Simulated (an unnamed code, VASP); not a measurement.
**Two plane-wave programs on YGa3As2**

File INCAR:

```
SYSTEM = YGa3As2
  PREC = Accurate
  ENCUT = 600
  EDIFF = 1E-6
  ISMEAR = 0
  SIGMA = 0.1
  LREAL = .False.
  LASPH = .True.
  NELM = 60
  ALGO = Fast
  ISIF = 3
  LWAVE = .False.
  LCHARG = .False.
  GGA = PE
  IBRION = 2
  NSW = 90
  EDIFFG = -0.04
```

KPOINTS

```
Automatic mesh
0
Gamma
  4 4 4
  0 0 0
```

Contents of POSCAR:

```
YGa3As2
1.0
    4.3723391900      0.0000000000      0.0000000000
    0.0000000000      4.3723391900      0.0000000000
    0.0000000000      0.0000000000      6.1834213800
Y Ga As
1 3 2
Direct
    0.5000000000      0.5000000000      0.0000000000
    0.0000000000      0.0000000000      0.0000000000
    0.5000000000      0.5000000000      0.5000000000
    0.0000000000      0.0000000000      0.5000000000
    0.5000000000      0.0000000000      0.7500000000
    0.0000000000      0.5000000000      0.2500000000
```

Input for the unnamed code:

```yaml
crystal:
  lattice:
    - [4.37233919, 0.0, 0.0]
    - [0.0, 4.37233919, 0.0]
    - [0.0, 0.0, 6.18342138]
  atoms:
    - { symbol: "Y", position: [0.5, 0.5, 0.0] }
    - { symbol: Ga, position: [0.0, 0.0, 0.0] }
    - { symbol: Ga, position: [0.5, 0.5, 0.5] }
    - { symbol: Ga, position: [0.0, 0.0, 0.5] }
    - { symbol: As, position: [0.5, 0.0, 0.75] }
    - { symbol: As, position: [0.0, 0.5, 0.25] }
basis:
  ecutwfc: 420
kpoints:
  mp_grid: { grid: [4, 4, 4] }
hamiltonian:
  xc: pbe
scf:
  occupations: { method: gaussian, width: 0.1 }
  lower_state_search: "off"
output:
  forces: true
  stress: true
  eigenvalues: true
relax:
  adjacent_minimum: "off"
  f_tol: 0.04
  max_steps: 70
  cell: { stress_tol: 0.4 }
```

Alike in both runs: task relaxation of cell and atoms; functional PBE; k mesh 4 × 4 × 4; occupations gaussian, width 0.1 eV; no spin polarisation.

```csv
,VASP,unnamed code
version,VASP 6.6.1,unnamed code
potentials or method,"VASP PAW PBE potentials, release 64 (Y_sv, Ga_d, As), cutoff 600 eV","scalar-relativistic, plane waves, PAW"
valence electrons in the cell,60,80
```

```tsv
	VASP	unnamed code	unnamed code less VASP
gap on the k mesh at the Fermi level, each at its own relaxed structure (eV)	none	none	-
relaxed volume (Å³/atom)	24.91	23.19	-1.721
relaxed cell length with the largest relative difference (Å)	7.805	7.367	-0.4384
```

A gap of «none» marks a metal or a gap that the smearing closes. One of these differences is far larger than is usual between the two programs; its cause wasn't traced. VASP's potentials hold 60 valence electrons a cell and the unnamed code's 80, so a difference there can come from the potentials and not from the codes.

Noted on VASP's run: the volume moved by over 15 %.

Time and hardware:

- unnamed code: 153 s of wall time on 1 thread of an Arm Neoverse V1, started by `dft run input.yaml --threads 1 --pin off --max-ram 2560MiB --backend cpu --events-out ev --progress --plain --runs-dir out`.

Each time is that of a single run on a host shared with other jobs, which can slow it. The unnamed code's time covers its whole relaxation, of 12 steps. The unnamed code was a development build.
